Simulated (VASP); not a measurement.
Write the native input for VASP 6.6.1 that does the following.

```yaml
Task: single point
Functional: PBE
Dispersion: D3(BJ)
Potentials_or_basis: VASP PAW PBE potentials, release 64 (Sn_d, S, Te)
Cutoff: 400 eV
k_mesh: 9 × 9 × 1
Occupations: gaussian, width 0.1 eV
Spin: no spin polarisation
Dipole_correction: yes
Further_INCAR_settings: ALGO = Normal; EDIFF = 1e-06; NBANDS = 20; NELMDL = -8
```

The structure of SnTeS lies in POSCAR:

```
SnTeS
1.0
    3.5898943803      0.0000000000      0.0000000000
   -1.7949471902      3.1089397302      0.0000000000
    0.0000000000      0.0000000000     25.5916182228
Sn S Te
1 1 1
Direct
    0.0000000000      0.0000000000      0.2734163545
    0.3333333333      0.6666666667      0.3339300015
    0.3333333333      0.6666666667      0.1758388219
```

The input as run:

INCAR

```
SYSTEM = SnTeS
  ALGO = Normal
  DIPOL = 0.5 0.5 0.261
  EDIFF = 1E-6
  ENCUT = 400
  GGA = PE
  GGA_COMPAT = .False.
  IDIPOL = 3
  ISIF = 2
  ISMEAR = 0
  IVDW = 12
  LASPH = .True.
  LCHARG = .False.
  LDIPOL = .True.
  LREAL = .False.
  LWAVE = .False.
  NBANDS = 20
  NELM = 120
  NELMDL = -8
  PREC = Accurate
  SIGMA = 0.1
```

KPOINTS

```
k-points
0
Gamma
  9 9 1
  0 0 0
```

Potentials or basis: VASP PAW PBE potentials, release 64 (Sn_d, S, Te).

Command:

```bash
$ cat potpaw_PBE.64/Sn_d/POTCAR potpaw_PBE.64/S/POTCAR potpaw_PBE.64/Te/POTCAR > POTCAR
$ mpirun -np 1 vasp_std > vasp.out
```

Results of the run:

```json
{"Largest force": "0.060 eV/Å", "Band gap on the k mesh": "zero (bands 13 and 14 overlap by 2.39 eV)", "Dispersion energy per atom": "-0.278 eV"}
```

Caveat: spin-orbit coupling is left out, which moves the levels of the heavy elements.

Wall time 74 s on 1 thread of Intel Xeon 8481C (shared host), peak memory 0.31 GiB.
